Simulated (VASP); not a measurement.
Runs of VASP 6.6.1 on ZrO2. The structure is that of space group P2_1/c (No. 14), or close to it. The cells are those of the table. 

```tsv
level	potentials or basis	U	cell	k mesh	gap on the mesh (eV)	pressure (GPa)	largest force (eV/Å)
LDA+U	VASP PAW LDA potentials, release 64 (Zr_sv, O)	Zr d U = 6.0 eV	a = 5.149, b = 5.202, c = 5.323 Å, angles 90.0, 99.2, 90.0°, 12 atoms	4 × 4 × 4	(a)	(b)	0.36
revPBE	VASP PAW PBE potentials, release 64 (Zr_sv, O)	-	a = 5.079, b = 5.132, c = 5.251 Å, angles 90.0, 99.2, 90.0°, 12 atoms	5 × 5 × 5	3.88	19.1	0.35
PBE	VASP PAW PBE potentials, release 64 (Zr_sv, O)	-	a = 5.149, b = 5.202, c = 5.323 Å, angles 90.0, 99.2, 90.0°, 12 atoms	2 × 2 × 2	3.66	5.1	0.14
revPBE	VASP PAW PBE potentials, release 64 (Zr_sv, O)	-	a = 5.044, b = 5.096, c = 5.214 Å, angles 90.0, 99.2, 90.0°, 12 atoms	5 × 5 × 5	(c)	25.5	0.49
PBE	VASP PAW PBE potentials, release 64 (Zr_sv, O)	-	a = 5.149, b = 5.202, c = 5.323 Å, angles 90.0, 99.2, 90.0°, 12 atoms	4 × 4 × 4	3.67	5.0	0.14
```

Alike in all rows: task single point; no spin polarisation; cutoff (eV) 600; smearing fermi-dirac 0.05 eV.

Q: Estimate the missing entries.

A: (a) 4.38; (b) 7.7; (c) 3.96.

Caveats: some runs use coarse meshes; the cell stands under pressure (at least some runs); the PAW data sets were made with another functional, which shifts forces and pressure a little (at least some runs); an odd mesh through Γ misses points on the zone boundary, where band edges can lie (at least some runs).

A k mesh can miss the band edges, and the runs leave out spin-orbit coupling on Zr.

Wall times with 12 atoms in the input: PBE single point (2 runs), 3.9 min each; LDA+U single point, 6 min; revPBE single point (2 runs), 13 to 14 min each. They ran on one MPI rank of various Intel Xeon processors. Launch command: `mpirun -np 1 vasp_std > vasp.out`. This isn't a like-for-like benchmark. The hosts were shared, so the times are rough.
